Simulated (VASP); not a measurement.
A run of VASP 6.6.1 is set up as follows.

INCAR

```
  PREC = Accurate
  ENCUT = 700
  EDIFF = 1E-6
  ISMEAR = 0
  SIGMA = 0.02
  LREAL = F
  LASPH = T
  NELM = 200
  ALGO = Normal
  ISIF = 2
  LWAVE = F
  LCHARG = F
  LMAXMIX = 4
  LDAU = T
  LDAUTYPE = 2
  LDAUL = 2 -1
  LDAUU = 3.9 0
  LDAUJ = 0 0
  LDAUPRINT = 1
  GGA = PE
  NBANDS = 20
  GGA_COMPAT = F
```

Contents of KPOINTS:

```
Automatic mesh
0
Gamma
  12 12 12
```

File POSCAR:

```
MnO2
1.0
    1.5094582422      0.8714861224      4.8439403982
   -1.5094582422      0.8714861224      4.8439403982
    0.0000000000     -1.7429722449      4.8439403982
Mn O
1 2
Direct
    0.0000000000      0.0000000000      0.0000000000
    0.2643644900      0.2643644900      0.2643644900
    0.7356355100      0.7356355100      0.7356355100
```

Potentials or basis: VASP PAW PBE potentials, release 64 (Mn_sv, O).

Run with:

```sh
$ cat potpaw_PBE.64/Mn_sv/POTCAR potpaw_PBE.64/O/POTCAR > POTCAR
$ mpirun -np 1 vasp_std > vasp.out
```

Estimate the largest force.

2.072 eV/Å.

What does it give for the pressure?

-26.0 GPa.

Estimate the band gap on the k mesh.

zero (an odd number of electrons rules out a gap without spin polarisation).

Forces in eV/Å, atoms in the order of the input:
```
Mn   0.000  0.000  0.000
O    0.000  0.000  2.072
O    0.000  0.000 -2.072
```

Caveat: the stress differs along the axes, from -30 to -17 GPa; an odd number of electrons without spin polarisation forces a metal; a magnetic or distorted state may lie lower; the run has no spin polarisation; U without spin polarisation on a metal has little footing. Spin polarisation is off, so any magnetic state and its effect on volume and gap are missing.

Time and hardware: the PBE+U single point behind this (3 atoms in its input) took 16 min on one MPI rank of Intel Xeon Platinum 8259CL (Skylake/Cascade Lake). The host was shared, so the time is rough.
